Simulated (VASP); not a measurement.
# Ce2Co2S2O5 (I4/mmm) in VASP: single point with r2SCAN

Aim: the single point of Ce2Co2S2O5 with r2SCAN.

All numbers are computed with VASP 6.6.1; they aren't measurements. Logs are shortened: lines on timing, memory, paths and dates and some standing lists are left out, and cuts for length are marked.

### 1 The cell of the first run

It takes space group I4/mmm (No. 139, tetragonal). The conventional cell has a = 3.838 Å, b = 3.838 Å, c = 23.173 Å, α = 90.00°, β = 90.00°, γ = 90.00°. Within 3.3 Å of Ce (site symmetry 4mm) lie 4 O at 2.49 Å and 5 S at 2.85 to 2.99 Å. S (site symmetry 4mm) has 5 Ce at 2.85 to 2.99 Å and 1 Co at 2.91 Å and 4 O at 3.13 Å and 4 S at 3.43 Å within 3.8 Å. O (site symmetry 2mm) has 2 Co at 1.97 Å and 2 Ce at 2.49 Å within 2.6 Å. Within 2.4 Å of O (site symmetry 4/mmm) lie 2 Co at 1.83 Å. Co (site symmetry 4mm) has 5 O at 1.83 to 1.97 Å within 2.4 Å.

### 2 Single point, r2SCAN

Input file POSCAR:

```
Ce2Co2S2O5
1.0
    0.0000000000      3.8376796200      0.0000000000
    3.8376796200      0.0000000000      0.0000000000
    1.9188398100      1.9188398100    -11.5865544800
Ce S O Co
2 2 5 2
Direct
    0.1665000000      0.1665000000      0.6670000000
    0.8335000000      0.8335000000      0.3330000000
    0.7046000000      0.7046000000      0.5908000000
    0.2954000000      0.2954000000      0.4092000000
    0.0981000000      0.5981000000      0.8038000000
    0.5981000000      0.0981000000      0.8038000000
    0.9019000000      0.4019000000      0.1962000000
    0.4019000000      0.9019000000      0.1962000000
    0.5000000000      0.5000000000      0.0000000000
    0.5788400000      0.5788400000      0.8423200000
    0.4211600000      0.4211600000      0.1576800000
```

Input file INCAR.step1:

```
SYSTEM = Ce2Co2S2O5
  PREC = Accurate
  ENCUT = 520
  ISMEAR = -1
  SIGMA = 0.022
  LREAL = .False.
  LASPH = .True.
  NELM = 100
  NBANDS = 53
  GGA = PE
  ALGO = Normal
  EDIFF = 1E-4
  LWAVE = .True.
  LCHARG = .False.
```

Input file INCAR.step2:

```
SYSTEM = Ce2Co2S2O5
  PREC = Accurate
  ENCUT = 520
  EDIFF = 1E-7
  ISMEAR = -1
  SIGMA = 0.022
  LREAL = .False.
  LASPH = .True.
  NELM = 100
  ALGO = Normal
  ISIF = 2
  LWAVE = .False.
  LCHARG = .False.
  METAGGA = R2SCAN
  LMIXTAU = .True.
  NBANDS = 53
  ISTART = 1
```

Input file KPOINTS:

```
Automatic mesh
0
Gamma
  5 5 5
  0 0 0
```

Potentials or basis: VASP PAW PBE potentials, release 64 (Ce, S, O, Co).

Command:

```sh
> cat potpaw_PBE.64/Ce/POTCAR potpaw_PBE.64/S/POTCAR potpaw_PBE.64/O/POTCAR potpaw_PBE.64/Co/POTCAR > POTCAR
> cp INCAR.step1 INCAR
> mpirun -np 1 vasp_std > vasp.out
> cp INCAR.step2 INCAR
> mpirun -np 1 vasp_std > vasp.out
```

OUTCAR:

```text
SYSTEM = Ce2Co2S2O5
   PREC = Accurate
   ENCUT = 520
   EDIFF = 1E-7
   ISMEAR = -1
   LREAL = .False.
   LASPH = .True.
   NELM = 100
   ISIF = 2
   METAGGA = R2SCAN
   ISTART = 1

 ion  position               nearest neighbor table
   1  0.166  0.166  0.667-   5 2.49   6 2.49   5 2.49   6 2.49   3 2.85   3 2.85   3 2.85   3 2.85

   2  0.834  0.834  0.333-   8 2.49   7 2.49   7 2.49   8 2.49   4 2.85   4 2.85   4 2.85   4 2.85

   3  0.705  0.705  0.591-   1 2.85   1 2.85   1 2.85   1 2.85  10 2.91
   4  0.295  0.295  0.409-   2 2.85   2 2.85   2 2.85   2 2.85  11 2.91
   5  0.098  0.598  0.804-  10 1.97  10 1.97   1 2.49   1 2.49
   6  0.598  0.098  0.804-  10 1.97  10 1.97   1 2.49   1 2.49
   7  0.902  0.402  0.196-  11 1.97  11 1.97   2 2.49   2 2.49
   8  0.402  0.902  0.196-  11 1.97  11 1.97   2 2.49   2 2.49
   9  0.500  0.500  0.000-  10 1.83  11 1.83
  10  0.579  0.579  0.842-   9 1.83   6 1.97   5 1.97   6 1.97   5 1.97   3 2.91
  11  0.421  0.421  0.158-   9 1.83   8 1.97   7 1.97   8 1.97   7 1.97   4 2.91

  LATTYP: Found a body centered tetragonal cell.
 ALAT       =     3.8376796200
 C/A-ratio  =     6.0383125364

  Lattice vectors:

 A1 = (  -1.9188398100,   1.9188398100,  11.5865544800)
 A2 = (   1.9188398100,  -1.9188398100,  11.5865544800)
 A3 = (   1.9188398100,   1.9188398100, -11.5865544800)

Analysis of symmetry for initial positions (statically):
=====================================================================
 Subroutine PRICEL returns:
 Original cell was already a primitive cell.

 Routine SETGRP: Setting up the symmetry group for a
 body centered tetragonal supercell.

 Subroutine GETGRP returns: Found 16 space group operations
 (whereof 16 operations were pure point group operations)
 out of a pool of 16 trial point group operations.

The static configuration has the point symmetry D_4h.

Analysis of symmetry for dynamics (positions and initial velocities):
=====================================================================
 Subroutine PRICEL returns:
 Original cell was already a primitive cell.

 Routine SETGRP: Setting up the symmetry group for a
 body centered tetragonal supercell.

 Subroutine GETGRP returns: Found 16 space group operations
 (whereof 16 operations were pure point group operations)
 out of a pool of 16 trial point group operations.

The dynamic configuration has the point symmetry D_4h.

 Subroutine INISYM returns: Found 16 space group operations
 (whereof 16 operations are pure point group operations),
 and found     1 'primitive' translations

----------------------------------------------------------------------------------------

                                     Primitive cell

  volume of cell :     170.6443

  direct lattice vectors                    reciprocal lattice vectors
     0.000000000  3.837679620  0.000000000     0.000000000  0.260574123  0.043153467
     3.837679620  0.000000000  0.000000000     0.260574123  0.000000000  0.043153467
     1.918839810  1.918839810-11.586554480     0.000000000  0.000000000 -0.086306935

  length of vectors
     3.837679620  3.837679620 11.900089796     0.264123257  0.264123257  0.086306935

  position of ions in fractional coordinates (direct lattice)
     0.166500000  0.166500000  0.667000000
     0.833500000  0.833500000  0.333000000
     0.704600000  0.704600000  0.590800000
     0.295400000  0.295400000  0.409200000
     0.098100000  0.598100000  0.803800000
     0.598100000  0.098100000  0.803800000
     0.901900000  0.401900000  0.196200000
     0.401900000  0.901900000  0.196200000
     0.500000000  0.500000000  0.000000000
     0.578840000  0.578840000  0.842320000
     0.421160000  0.421160000  0.157680000

  ion indices of the primitive-cell ions
   primitive index   ion index
                 1           1
                 2           2
                 3           3
                 4           4
                 5           5
                 6           6
                 7           7
                 8           8
                 9           9
                10          10
                11          11

----------------------------------------------------------------------------------------

 KPOINTS: Automatic mesh

Automatic generation of k-mesh.
 Grid dimensions read from file:
 generate k-points for:    5    5    5

 Generating k-lattice:

  Cartesian coordinates                     Fractional coordinates (reciprocal lattice)
     0.000000000  0.052114825  0.008630693     0.200000000  0.000000000  0.000000000
     0.052114825  0.000000000  0.008630693     0.000000000  0.200000000  0.000000000
     0.000000000  0.000000000 -0.017261387     0.000000000  0.000000000  0.200000000

  Length of vectors
     0.052824651  0.052824651  0.017261387

  Shift w.r.t. Gamma in fractional coordinates (k-lattice)
     0.000000000  0.000000000  0.000000000

 Subroutine IBZKPT returns following result:
 ===========================================

 Found     18 irreducible k-points:

 Following reciprocal coordinates:
            Coordinates               Weight
  0.000000  0.000000  0.000000      1.000000
  0.200000  0.000000  0.000000      8.000000
  0.400000  0.000000  0.000000      8.000000
  0.200000  0.200000  0.000000      8.000000
  0.400000  0.200000 -0.000000     16.000000
 -0.400000  0.200000  0.000000     16.000000
[... 10 lines left out ...]
  0.000000  0.000000  0.400000      2.000000
 -0.200000  0.000000  0.400000      4.000000
   k-points           NKPTS =     18   k-points in BZ     NKDIM =     18   number of bands    NBANDS=     53
   number of dos      NEDOS =    301   number of ions     NIONS =     11
   total plane-waves  NPLWV =  81000
   dimension x,y,z NGX =    30 NGY =   30 NGZ =   90
   dimension x,y,z NGXF=    60 NGYF=   60 NGZF=  180
   ions per type =               2   2   5   2
   NGX,Y,Z   is equivalent  to a cutoff of  13.00, 13.00, 12.57 a.u.
   NGXF,Y,Z  is equivalent  to a cutoff of  25.99, 25.99, 25.15 a.u.
 SYSTEM =  Ce2Co2S2O5
   PREC   = accura    normal or accurate (medium, high low for compatibility)
   ISTART =      1    job   : 0-new  1-cont  2-samecut
   ICHARG =      0    charge: 1-file 2-atom 10-const
   ISPIN  =      1    spin polarized calculation?
   LNONCOLLINEAR =      F non collinear calculations
   LSORBIT =      F    spin-orbit coupling
   LASPH  =      T    aspherical Exc in radial PAW
   ENCUT  =  520.0 eV  38.22 Ry    6.18 a.u.   7.14  7.14 22.13*2*pi/ulx,y,z
   NELM   =    100;   NELMIN=  2; NELMDL=  0     # of ELM steps
   EDIFF  = 0.1E-06   stopping-criterion for ELM
   LREAL  =      F    real-space projection
   EDIFFG = 0.1E-05   stopping-criterion for IOM
   NSW    =      0    number of steps for IOM
   IBRION =     -1    ionic relax: 0-MD 1-quasi-New 2-CG
   NFREE  =      0    steps in history (QN), initial steepest desc. (CG)
   ISIF   =      2    stress and relaxation
   ISYM   =      2    0-nonsym 1-usesym 2-fastsym
   POTIM  = 0.5000    time-step for ionic-motion
   TEBEG  =    0.0;   TEEND  =   0.0 temperature during run
   PSTRESS=    0.0 pullay stress
   NELECT =      84.0000    total number of electrons
   NUPDOWN=      -1.0000    fix difference up-down
   EMIN   =  10.00;   EMAX   =-10.00  energy-range for DOS
   EFERMI =   0.00;   METHOD = LEGACY
   ISMEAR =    -1;   SIGMA  =   0.02  broadening in eV -4-tet -1-fermi 0-gaus
   EFERMI_NEDOS =   21; number of points for ismear=-14 and -15
   IALGO  =     38    algorithm
   IMIX   =      4    mixing-type and parameters
     AMIX     =   0.40;   BMIX     =  1.00
     AMIX_MAG =   1.60;   BMIX_MAG =  1.00
  volume/ion in A,a.u.               =      15.51       104.69
  Fermi-wavevector in a.u.,A,eV,Ry     =   1.292619  2.442697 22.733498  1.670865
  Thomas-Fermi vector in A             =   2.424316
   LORBIT       =      0    0 simple, 1 ext, 2 COOP (PROOUT), +10 PAW based schemes
   METAGGA = R2SCAN    functional components
   LHFCALC =     F    Hartree Fock is set to
   AEXX    =    0.0000 exact exchange contribution
   IVDW    =     0    specifies the selected vdW correction
   LEPSILON=     F    determine dielectric tensor
   LRPA    =     F    only Hartree local field effects (RPA)
 non-spin polarized calculation
  energy-cutoff  :      520.00
  volume of cell :      170.64
 maximum number of plane-waves:      4620
 NGX is ok and might be reduce to    30
   NGX = 15   NGY = 15   NGZ = 45

 number of electron      84.0000005 magnetization

 Free energy of the ion-electron system (eV)
  ---------------------------------------------------
  ext. energy  EPLUGINS =         0.00000000
  ---------------------------------------------------
  free energy    TOTEN  =      -153.80668018 eV

  energy without entropy =     -153.79263526  energy(sigma->0) =     -153.79965772

 E-fermi :   4.8328     XC(G=0): -10.9808

 val. band max:        4.8167281977   @ k =   0.4000   0.0000   0.2000
 cond. band min:       4.8377342370   @ k =  -0.2000   0.0000   0.4000
 fundamental gap:      0.0210060392
 Fermi energy:         4.8327515422

 k-point     1 :       0.0000    0.0000    0.0000
  band No.  band energies     occupation
      1     -30.9358      2.00000
      2     -30.9271      2.00000
      3     -15.3124      2.00000
      4     -15.2534      2.00000
      5     -13.5877      2.00000
      6     -13.5133      2.00000
[... 45 lines left out ...]
     52       5.3332      0.00000
     53       5.3405      0.00000

 k-point     2 :       0.2000    0.0000    0.0000
  band No.  band energies     occupation
      1     -30.9173      2.00000
      2     -30.9102      2.00000
      3     -15.2053      2.00000
      4     -15.1790      2.00000
      5     -14.0333      2.00000
      6     -13.9914      2.00000
[... 45 lines left out ...]
     52       5.3499      0.00000
     53       5.3933      0.00000
[... 838 lines left out ...]
     52       5.3399      0.00000
     53       5.3400      0.00000

 k-point    18 :      -0.2000    0.0000    0.4000
  band No.  band energies     occupation
      1     -30.9174      2.00000
      2     -30.9102      2.00000
      3     -15.1985      2.00000
      4     -15.1862      2.00000
      5     -14.0321      2.00000
      6     -13.9922      2.00000
[... 45 lines left out ...]
     52       5.3865      0.00000
     53       5.3934      0.00000

------------------------ aborting loop because EDIFF is reached ----------------------------------------

  FORCE on cell =-STRESS in cart. coord.  units (eV):
  Direction    XX          YY          ZZ          XY          YZ          ZX
  --------------------------------------------------------------------------------------
  -------------------------------------------------------------------------------------
  Total       -8.7936731     -8.7936731    -17.7636197      0.0000000      0.0000000      0.0000000
  in kB      -82.5637022    -82.5637022   -166.7824352      0.0000000      0.0000000      0.0000000
  external PRESSURE =    -110.6366132 kB  Pullay stress =       0.0000000 kB

 VOLUME and BASIS-vectors are now :
 -----------------------------------------------------------------------------
  energy-cutoff  :      520.00
  volume of cell :      170.64
      direct lattice vectors                 reciprocal lattice vectors
     0.000000000  3.837679620  0.000000000     0.000000000  0.260574123  0.043153467
     3.837679620  0.000000000  0.000000000     0.260574123  0.000000000  0.043153467
     1.918839810  1.918839810-11.586554480     0.000000000  0.000000000 -0.086306935

 POSITION                                       TOTAL-FORCE (eV/Angst)
 -----------------------------------------------------------------------------------
      1.91884      1.91884     -7.72823        -0.000000      0.000000     -3.336589
      3.83768      3.83768     -3.85832        -0.000000      0.000000      3.336589
      3.83768      3.83768     -6.84534        -0.000000      0.000000      0.424371
      1.91884      1.91884     -4.74122        -0.000000      0.000000     -0.424371
      3.83768      1.91884     -9.31327        -0.000000     -0.000000      1.199141
      1.91884      3.83768     -9.31327        -0.000000      0.000000      1.199141
      1.91884      3.83768     -2.27328        -0.000000      0.000000     -1.199141
      3.83768      1.91884     -2.27328         0.000000      0.000000     -1.199141
      1.91884      1.91884      0.00000         0.000000     -0.000000      0.000000
      3.83768      3.83768     -9.75959        -0.000000      0.000000     -1.919728
      1.91884      1.91884     -1.82697        -0.000000      0.000000      1.919728
 -----------------------------------------------------------------------------------
    total drift:                               -0.000000      0.000000      0.000000

  FREE ENERGIE OF THE ION-ELECTRON SYSTEM (eV)
  ---------------------------------------------------
  free  energy   TOTEN  =      -153.8066801771 eV

  energy  without entropy=     -153.7926352582  energy(sigma->0) =     -153.79965772
```

Run time: 61 min. Hardware: 1 thread of AMD EPYC 9R45 (Zen 5), shared host; peak memory 0.38 GiB.

Results:

```yaml
Free_energy: -153.8067 eV
Pressure: -11.1 GPa
Largest_force: 3.337 eV/Å
Band_gap_on_the_k_mesh: zero (band 42 reaches 4.86 eV, above the bottom of band 43 at 4.77 eV)
```

Forces in eV/Å, atoms in the order of the input:
```
Ce   0.000  0.000 -3.337
Ce   0.000  0.000  3.337
S    0.000  0.000  0.424
S    0.000  0.000 -0.424
O    0.000  0.000  1.199
O    0.000  0.000  1.199
O    0.000  0.000 -1.199
O    0.000  0.000 -1.199
O    0.000  0.000  0.000
Co   0.000  0.000 -1.920
Co   0.000  0.000  1.920
```

Stress tensor (GPa, compression positive):
```
 -8.26   0.00   0.00
  0.00  -8.26   0.00
  0.00   0.00 -16.68
```

Caveat: the PAW data sets were made with another functional, which shifts forces and pressure a little; spin-orbit coupling is left out, which moves the levels of the heavy elements; the run has no spin polarisation; without U or exact exchange the f levels are misplaced, which can close gaps and shift moments and volumes.
